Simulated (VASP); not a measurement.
Crystal: W.

```
CELL_PARAMETERS angstrom
-1.59234 1.59234 1.59234
1.59234 -1.59234 1.59234
1.59234 1.59234 -1.59234
ATOMIC_POSITIONS crystal
W 0.00000 0.00000 0.00000
```

Base run:

```yaml
Program: VASP 6.6.1
Functional: r2SCAN
Potentials_or_basis: VASP PAW PBE potentials, release 64 (W_sv)
Cutoff: 550 eV
k_mesh: 18 × 18 × 18
Occupations: gaussian, width 0.05 eV
Spin: no spin polarisation
```

Its results: band gap on the k mesh zero (bands 7 and 8 overlap by 6.45 eV); pressure -3.6 GPa.

Question: The run is repeated on the same cell with these changes: functional from r2SCAN to PBE; cutoff from 550 eV to 500 eV; k mesh from 18 × 18 × 18 to 8 × 8 × 8. What comes out?

Answer: Band gap on the k mesh zero (bands 7 and 8 overlap by 6.23 eV); pressure 0.5 GPa.

Several settings changed at once.

Caveats: spin-orbit coupling is left out, which moves the levels of the heavy elements; the cell stands under tension (at least some runs); the PAW data sets were made with another functional, which shifts forces and pressure a little (at least some runs).

Wall-clock times: PBE single point, 4.4 s on one MPI rank of Intel Xeon (Emerald Rapids); r2SCAN single point, 2.8 min on one MPI rank of Intel Xeon 8481C. Launch command: `mpirun -np 1 vasp_std > vasp.out`. Each time covers all that its run computed. The hosts were shared, so the times are rough.
